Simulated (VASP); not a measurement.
The system is Cu.

```
Cu
1.0
     1.21846   -3.97638    0.00000
     1.21846    3.97638    0.00000
     0.00000    0.00000    2.47550
Cu
2
Direct
  0.86613 0.13387 0.75000
  0.13387 0.86613 0.25000
```

```yaml
Program: VASP 6.6.1
Task: relaxation of cell and atoms
Functional: revPBE
Dispersion: D3(BJ)
Potentials_or_basis: VASP PAW PBE potentials, release 64 (Cu)
Cutoff: 600 eV
k_mesh: 11 × 11 × 11
Occupations: fermi-dirac, width 0.05 eV
Spin: no spin polarisation
```

At the start: pressure -4.5 GPa; volume 11.99 Å³/atom.

Question: Where does the relaxation end?

Answer: Over 15 steps the energy falls by 6.1 meV/atom and the volume is 11.62 Å³/atom (-3.1 %); space group Cmcm (No. 63, to 0.1 Å) before and after.

The path:
| step | energy change (eV) | largest force (eV/Å) | pressure (GPa) | volume (Å³) |
| --- | --- | --- | --- | --- |
| 1 | 0.0000 | 0.0733 | -4.48 | 23.99 |
| 2 | -0.0088 | 0.0604 | 2.96 | 22.84 |
| 3 | -0.0119 | 0.0698 | -0.51 | 23.21 |
| 4 | -0.0117 | 0.0622 | 0.48 | 23.14 |
| 5 | -0.0118 | 0.0687 | 0.20 | 23.17 |
| 6 | -0.0118 | 0.0703 | 0.42 | 23.18 |
| 7 | -0.0121 | 0.0014 | -0.43 | 23.28 |
| 8 | -0.0122 | 0.0183 | 0.04 | 23.26 |
| 9 | -0.0122 | 0.0097 | -0.14 | 23.27 |
| 10 | -0.0122 | 0.0092 | -0.27 | 23.27 |
| 11 | -0.0122 | 0.0109 | -0.14 | 23.23 |
| 12 | -0.0122 | 0.0092 | 0.16 | 23.23 |
| 13 | -0.0122 | 0.0035 | -0.25 | 23.26 |
| 14 | -0.0122 | 0.0077 | 0.09 | 23.24 |
| 15 | -0.0122 | 0.0006 | -0.08 | 23.25 |

Final structure:
```xyz
2
Lattice="1.2040 -3.9271 0.0000 1.2040 3.9271 0.0000 0.0000 0.0000 2.4586" Properties=species:S:1:pos:R:3 pbc="T T T"
Cu    1.2040   -2.8817    1.8439
Cu    1.2040    2.8817    0.6146
```

Caveat: the dispersion term is far too large for a dense solid, which distorts pressure and volume; the PAW data sets were made with another functional, which shifts forces and pressure a little.

Time and hardware: the revPBE+D3(BJ) cell relaxation behind this (2 atoms in its input) took 11 min (wall time) on one MPI rank of AMD EPYC 9R45 (Zen 5). Launch command: `mpirun -np 1 vasp_std > vasp.out`. The host was shared, so the time is rough.
